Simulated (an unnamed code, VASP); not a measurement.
One calculation of WC, two programs

```
CELL_PARAMETERS angstrom
2.92227 0.00000 0.00000
-1.46113 2.53076 0.00000
0.00000 0.00000 2.84682
ATOMIC_POSITIONS crystal
W 0.00000 0.00000 0.00000
C 0.66667 0.33333 0.50000
```

Alike in both runs: functional PBE; k mesh 12 × 12 × 11; occupations fermi-dirac, width 0.1 eV; no spin polarisation.

The unnamed code relaxed the structure, and its values are those at the end. VASP's run is a single point on that final structure, the one shown.

|  | VASP | unnamed code |
| --- | --- | --- |
| version | VASP 6.6.1 | unnamed code |
| potentials or method | VASP PAW PBE potentials, release 64 (W_sv, C_h) | PAW plane waves |
| plane-wave cutoff (eV) | 1300 | 420 |
| valence electrons in the cell | 18 | 18 |

The unnamed code gave:

| Item | Value |
| --- | --- |
| gap on the k mesh at the Fermi level (eV) | none |
| pressure (GPa) | 0.0 |

Problem. What did VASP give for the same quantities?

Solution. gap on the k mesh at the Fermi level (eV): none; pressure (GPa): 1.0.

A gap of «none» marks a metal or a gap that the smearing closes. The functional is the same, so the differences come from potentials, cutoffs and numerics.

Neither program's run includes spin-orbit coupling.

Run times:

- unnamed code: 11 s of wall time on 2 threads of an Arm Neoverse V1, started by `dft run input.yaml --threads 2 --pin off --max-ram 5632MiB --backend cpu --events-out ev --progress --plain --runs-dir out`.

Each time is that of a single run on a host shared with other jobs, which can slow it. The unnamed code's time covers its whole relaxation, of 5 steps. The unnamed code was a development build.
